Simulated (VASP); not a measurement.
# Zr8Si8Te8H in VASP: single point with PBEsol

Aim: the single point of Zr8Si8Te8H with PBEsol.

Everything below comes from runs of VASP 6.6.1. Logs are shortened: lines on timing, memory, paths and dates and some standing lists are left out, and cuts for length are marked.

### 1 The cell of the first run

The cell holds a slab with vacuum, 25 atoms: a = 7.380 Å, b = 7.380 Å, c = 19.361 Å, α = 90.00°, β = 90.00°, γ = 90.00°.

### 2 Single point, PBEsol

INCAR

```
SYSTEM = Zr8Si8Te8H
PREC = Accurate
ENCUT = 400
EDIFF = 1E-6
ISMEAR = -1
SIGMA = 0.15
LREAL = .FALSE.
LASPH = .TRUE.
NELM = 120
ALGO = Normal
ISIF = 2
LWAVE = .FALSE.
LCHARG = .TRUE.
GGA = PS
LELF = .TRUE.
LVHAR = .TRUE.
NBANDS = 106
GGA_COMPAT = .FALSE.
NELMDL = -8
```

KPOINTS

```
Automatic mesh
0
G
  2 2 1
  0 0 0
```

POSCAR

```
Zr8Si8Te8H
1.0
    7.3800000000      0.0000000000      0.0000000000
    0.0000000000      7.3800000000      0.0000000000
    0.0000000000      0.0000000000     19.3612000000
Zr Si Te H
8 8 8 1
Direct
   -0.0166811653      0.2502983740      0.1599517592
    0.1539823848      0.2501813008      0.3401034027
   -0.0151170732      0.7500481030      0.1599083734
    0.1520296748      0.7488493225      0.3368562382
    0.4833742547      0.2501997290      0.1589026507
    0.6547243902      0.2486760163      0.3407742289
    0.4834925474      0.7502315718      0.1599453546
    0.6516596206      0.7509628726      0.3405707807
    0.0000000000      0.0000000000      0.0516496911
    0.2500000000      0.2500000000      0.0516496911
    0.0000000000      0.5000000000      0.0516496911
    0.2500000000      0.7500000000      0.0516496911
    0.5000000000      0.0000000000      0.0516496911
    0.7500000000      0.2500000000      0.0516496911
    0.5000000000      0.5000000000      0.0516496911
    0.7500000000      0.7500000000      0.0516496911
   -0.0988139566      0.5015338753      0.4081002727
    0.2272247967      0.0024277778      0.2264575543
   -0.0968352304      0.9975493225      0.4081947400
    0.2278317073      0.4982548780      0.2262645910
    0.3992388889      0.5014205962      0.4074370390
    0.7264795393     -0.0006150407      0.2264007396
    0.3968532520      0.9976292683      0.4074400864
    0.7259654472      0.5016669377      0.2267333636
    0.6291115176      1.2417415989      0.4363745532
```

Potentials or basis: VASP PAW PBE potentials, release 64 (Zr_sv, Si, Te, H).

Command:

```console
$ cat potpaw_PBE.64/Zr_sv/POTCAR potpaw_PBE.64/Si/POTCAR potpaw_PBE.64/Te/POTCAR potpaw_PBE.64/H/POTCAR > POTCAR
$ mpirun -np 1 vasp_std > vasp.out
```

OUTCAR:

```text
SYSTEM = Zr8Si8Te8H
   PREC = Accurate
   ENCUT = 400
   EDIFF = 1E-6
   ISMEAR = -1
   LREAL = .FALSE.
   LASPH = .TRUE.
   NELM = 120
   ISIF = 2
   GGA = PS
   NELMDL = -8

 ion  position               nearest neighbor table
   1  0.983  0.250  0.160-  14 2.71  11 2.79   9 2.80  18 2.87  20 2.87  10 2.88  22 2.95  24 2.95
                             3 3.69   5 3.69   5 3.69   3 3.69   2 3.71
   2  0.154  0.250  0.340-  23 2.90  21 2.90  18 2.91  20 2.92  19 2.94  17 2.94   4 3.68   6 3.68
                             6 3.70   4 3.70   1 3.71
   3  0.985  0.750  0.160-  16 2.72   9 2.79  11 2.79  12 2.87  20 2.88  18 2.89  22 2.95  24 2.95
                             4 3.64   7 3.68   1 3.69   1 3.69   7 3.70
   4  0.152  0.749  0.337-  20 2.88  18 2.89  23 2.92  21 2.92  19 2.94  17 2.94   3 3.64   2 3.68
                             8 3.69   8 3.69   2 3.70
   5  0.483  0.250  0.159-  10 2.70  15 2.78  13 2.78  14 2.86  22 2.89  24 2.89  20 2.93  18 2.94
                             1 3.69   7 3.69   7 3.69   1 3.69   6 3.74
   6  0.655  0.249  0.341-  25 1.86  17 2.91  19 2.92  22 2.93  24 2.94  21 2.95  23 2.95   8 3.67
                             2 3.68   2 3.70   8 3.71   5 3.74
   7  0.483  0.750  0.160-  12 2.71  13 2.79  15 2.80  24 2.87  22 2.87  16 2.87  20 2.94  18 2.95
                             3 3.68   5 3.69   5 3.69   3 3.70   8 3.71
   8  0.652  0.751  0.341-  19 2.91  17 2.91  23 2.92  21 2.92  24 2.92  22 2.92   6 3.67   4 3.69
                             4 3.69   6 3.71   7 3.71
   9  0.000  0.000  0.052-  10 2.61  12 2.61  14 2.61  16 2.61   3 2.79   1 2.80
  10  0.250  0.250  0.052-   9 2.61  11 2.61  13 2.61  15 2.61   5 2.70   1 2.88
  11  0.000  0.500  0.052-  10 2.61  12 2.61  14 2.61  16 2.61   1 2.79   3 2.79
  12  0.250  0.750  0.052-   9 2.61  11 2.61  13 2.61  15 2.61   7 2.71   3 2.87
  13  0.500  0.000  0.052-  10 2.61  12 2.61  14 2.61  16 2.61   5 2.78   7 2.79
  14  0.750  0.250  0.052-   9 2.61  11 2.61  13 2.61  15 2.61   1 2.71   5 2.86
  15  0.500  0.500  0.052-  10 2.61  12 2.61  14 2.61  16 2.61   5 2.78   7 2.80
  16  0.750  0.750  0.052-   9 2.61  11 2.61  13 2.61  15 2.61   3 2.72   7 2.87
  17  0.901  0.502  0.408-   8 2.91   6 2.91   2 2.94   4 2.94  19 3.66  21 3.68
  18  0.227  0.002  0.226-   1 2.87   3 2.89   4 2.89   2 2.91   5 2.94   7 2.95  20 3.66
  19  0.903  0.998  0.408-   8 2.91   6 2.92   2 2.94   4 2.94  23 3.64  17 3.66
  20  0.228  0.498  0.226-   1 2.87   4 2.88   3 2.88   2 2.92   5 2.93   7 2.94  18 3.66  24 3.68

  21  0.399  0.501  0.407-   2 2.90   4 2.92   8 2.92   6 2.95  23 3.66  17 3.68
  22  0.726  0.999  0.226-   7 2.87   5 2.89   8 2.92   6 2.93   1 2.95   3 2.95  24 3.67
  23  0.397  0.998  0.407-   2 2.90   4 2.92   8 2.92   6 2.95  19 3.64  21 3.66
  24  0.726  0.502  0.227-   7 2.87   5 2.89   8 2.92   6 2.94   3 2.95   1 2.95  22 3.67  20 3.68

  25  0.629  0.242  0.436-   6 1.86

  LATTYP: Found a simple tetragonal cell.
 ALAT       =     7.3800000000
 C/A-ratio  =     2.6234688347

  Lattice vectors:

 A1 = (   7.3800000000,   0.0000000000,   0.0000000000)
 A2 = (   0.0000000000,   7.3800000000,   0.0000000000)
[... 168 lines left out ...]
   ISMEAR =    -1;   SIGMA  =   0.15  broadening in eV -4-tet -1-fermi 0-gaus
   EFERMI_NEDOS =   21; number of points for ismear=-14 and -15
   IALGO  =     38    algorithm
   IMIX   =      4    mixing-type and parameters
     AMIX     =   0.40;   BMIX     =  1.00
     AMIX_MAG =   1.60;   BMIX_MAG =  1.00
  volume/ion in A,a.u.               =      42.18       284.64
  Fermi-wavevector in a.u.,A,eV,Ry     =   0.903062  1.706540 11.095838  0.815521
  Thomas-Fermi vector in A             =   2.026342
   LORBIT       =      0    0 simple, 1 ext, 2 COOP (PROOUT), +10 PAW based schemes
   GGA     = PS    functional components
   LHFCALC =     F    Hartree Fock is set to
   AEXX    =    0.0000 exact exchange contribution
   IVDW    =     0    specifies the selected vdW correction
   LEPSILON=     F    determine dielectric tensor
   LRPA    =     F    only Hartree local field effects (RPA)
 non-spin polarized calculation
  energy-cutoff  :      400.00
  volume of cell :     1054.50
 maximum number of plane-waves:     19200
   NGX = 25   NGY = 25   NGZ = 63

 number of electron     177.0000001 magnetization

 Free energy of the ion-electron system (eV)
  ---------------------------------------------------
  ext. energy  EPLUGINS =         0.00000000
  ---------------------------------------------------
  free energy    TOTEN  =      -160.56105362 eV

  energy without entropy =     -159.53295348  energy(sigma->0) =     -160.04700355

 E-fermi :   1.8149     XC(G=0):  -6.0418

 val. band max:        1.8084719314   @ k =   0.5000   0.5000   0.0000
 cond. band min:       1.9030140572   @ k =   0.5000   0.0000   0.0000
 fundamental gap:      0.0945421258
 Fermi energy:         1.8149107987

 k-point     1 :       0.0000    0.0000    0.0000
  band No.  band energies     occupation
      1     -47.5573      2.00000
      2     -47.5170      2.00000
      3     -47.4245      2.00000
      4     -47.1363      2.00000
      5     -46.8258      2.00000
      6     -46.8148      2.00000
[... 401 lines left out ...]
     99       3.1224      0.00033
    100       3.1386      0.00029
 [bands above 100 left out]

------------------------ aborting loop because EDIFF is reached ----------------------------------------

  FORCE on cell =-STRESS in cart. coord.  units (eV):
  Direction    XX          YY          ZZ          XY          YZ          ZX
  --------------------------------------------------------------------------------------
  -------------------------------------------------------------------------------------
  Total       -9.7907134    -11.0491299     -0.6158040     -0.0015806      0.1722453     10.3717112
  in kB      -14.8757861    -16.7877954     -0.9356385     -0.0024015      0.2617056     15.7585409
  external PRESSURE =     -10.8664066 kB  Pullay stress =       0.0000000 kB

 VOLUME and BASIS-vectors are now :
 -----------------------------------------------------------------------------
  energy-cutoff  :      400.00
  volume of cell :     1054.50
      direct lattice vectors                 reciprocal lattice vectors
     7.380000000  0.000000000  0.000000000     0.135501355  0.000000000  0.000000000
     0.000000000  7.380000000  0.000000000     0.000000000  0.135501355  0.000000000
     0.000000000  0.000000000 19.361200000     0.000000000  0.000000000  0.051649691

 POSITION                                       TOTAL-FORCE (eV/Angst)
 -----------------------------------------------------------------------------------
      7.25689      1.84720      3.09686         0.023933      0.009360      0.009025
      1.13639      1.84634      6.58481         0.201922      0.008153     -0.012177
      7.26844      5.53536      3.09602         0.013943      0.001928      0.012632
      1.12198      5.52651      6.52194         0.189636      0.009342     -0.010707
      3.56730      1.84647      3.07655         0.041761      0.000369      0.031636
      4.83187      1.83523      6.59780         0.142802     -0.003628     -0.020712
[... 17 lines left out ...]
      5.35763      3.70230      4.38983         0.079243     -0.030391      0.052193
      4.64284      1.78405      8.44873         0.143403      0.063478      0.057579
 -----------------------------------------------------------------------------------
    total drift:                                0.000767      0.000127     -0.001821

  FREE ENERGIE OF THE ION-ELECTRON SYSTEM (eV)
  ---------------------------------------------------
  free  energy   TOTEN  =      -160.5610536205 eV

  energy  without entropy=     -159.5329534821  energy(sigma->0) =     -160.04700355
```

stdout:

```text
POSCAR found type information on POSCAR ZrSiTeH
 POSCAR found :  4 types and      25 ions
 scaLAPACK will be used
 -----------------------------------------------------------------------------
|                                                                             |
|                                                                             |
|     You have a (more or less) 'large supercell' and for larger cells it     |
|     might be more efficient to use real-space projection operators.         |
|     Therefore, try LREAL= Auto in the INCAR file.                           |
|     Mind: For very accurate calculation, you might also keep the            |
|     reciprocal projection scheme (i.e. LREAL=.FALSE.).                      |
|                                                                             |
 -----------------------------------------------------------------------------

 -----------------------------------------------------------------------------
|                                                                             |
|                                                                             |
|     You enforced a specific xc type in the INCAR file but a different       |
|     I HOPE YOU KNOW WHAT YOU ARE DOING!                                     |
|                                                                             |
 -----------------------------------------------------------------------------

 LDA part: xc-table for (Slater+PW92), standard interpolation
 POSCAR, INCAR and KPOINTS ok, starting setup
 FFT: planning ... GRIDC
 FFT: planning ... GRID_SOFT
 FFT: planning ... GRID
 WAVECAR not read
 entering main loop
```

Wall time 26 min (1 thread of Intel Xeon 8259CL, shared host); peak memory 0.78 GiB.

Results:

```
Free energy            : -160.5611 eV
Largest force          : 0.420 eV/Å
Band gap on the k mesh : zero (an odd number of electrons rules out a gap without spin polarisation)
```

Forces in eV/Å, atoms in the order of the input:
```
Zr   0.024  0.009  0.009
Zr   0.202  0.008 -0.012
Zr   0.014  0.002  0.013
Zr   0.190  0.009 -0.011
Zr   0.042  0.000  0.032
Zr   0.143 -0.004 -0.021
Zr   0.022  0.010  0.021
Zr   0.158 -0.026 -0.034
Si  -0.082  0.009 -0.010
Si  -0.420 -0.001 -0.011
Si  -0.082  0.000 -0.012
Si  -0.365  0.000  0.034
Si  -0.066 -0.053 -0.047
Si  -0.344  0.001 -0.032
Si  -0.065  0.065 -0.046
Si  -0.364  0.000  0.032
Te   0.179  0.001 -0.023
Te   0.032 -0.024  0.032
Te   0.096  0.009 -0.042
Te   0.007 -0.027  0.037
Te   0.151  0.014 -0.048
Te   0.060 -0.021  0.070
Te   0.245 -0.013 -0.042
Te   0.079 -0.030  0.052
H    0.143  0.063  0.058
```

Caveat: the k points lie up to 0.43 Å⁻¹ apart, too coarse for converged energies and pressures of a metal; there is no dipole correction, which matters where the two faces differ; the PAW data sets were made with another functional, which shifts forces and pressure a little; spin-orbit coupling is left out, which moves the levels of the heavy elements; an odd number of electrons without spin polarisation forces a metal; a magnetic or distorted state may lie lower.

The gap in the log of VASP goes by the Fermi energy; the results here count the filled bands.